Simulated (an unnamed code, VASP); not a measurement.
Two plane-wave programs on Sn4As

```xyz
5
Lattice="-3.1943 3.1943 3.1943 3.1943 -3.1943 3.1943 3.1943 3.1943 -3.1943" Properties=species:S:1:pos:R:3 pbc="T T T"
Sn    1.5971    1.5971   -1.5971
Sn   -1.5971    1.5971    1.5971
Sn    1.5971    1.5971    1.5971
Sn    1.5971   -1.5971    1.5971
As    0.0000    0.0000    0.0000
```

Change from the starting cell: species swapped into the NiHg4 type (Im-3m, No. 229).

Alike in both runs: task relaxation of cell and atoms; functional PBE; k mesh 4 × 4 × 4; occupations gaussian, width 0.1 eV; no spin polarisation.

```csv
,VASP,unnamed code
version,VASP 6.6.1,unnamed code
potentials or method,"VASP PAW PBE potentials, release 64 (Sn_d, As), cutoff 600 eV","scalar-relativistic, plane waves, PAW"
valence electrons in the cell,61,71
```

VASP gave:

- gap on the k mesh at the Fermi level, each at its own relaxed structure (eV): none
- relaxed volume (Å³/atom): 30.95
- relaxed length of the cell vector where the two differ most in proportion (Å): 5.858

Q: Estimate the unnamed code's values.

A: gap on the k mesh at the Fermi level, each at its own relaxed structure (eV): none; relaxed volume (Å³/atom): 30.76; relaxed length of the cell vector where the two differ most in proportion (Å): 5.846.

A gap of «none» marks a metal or a gap that the smearing closes. VASP's potentials hold 61 valence electrons a cell and the unnamed code's 71, so a difference there can come from the potentials and not from the codes.

Noted on VASP's run: the volume moved by over 15 %.

Run times:

- unnamed code: 8 s of wall time on 1 thread of an Intel Xeon 6975P-C (Granite Rapids), started by `dft run input.yaml --threads 1 --pin off --max-ram 2560MiB --backend cpu --events-out ev --progress --plain --runs-dir out`.

Each run was timed once on a shared host, so it is rough. The unnamed code's time covers its whole relaxation, of 4 steps. The unnamed code was a development build.
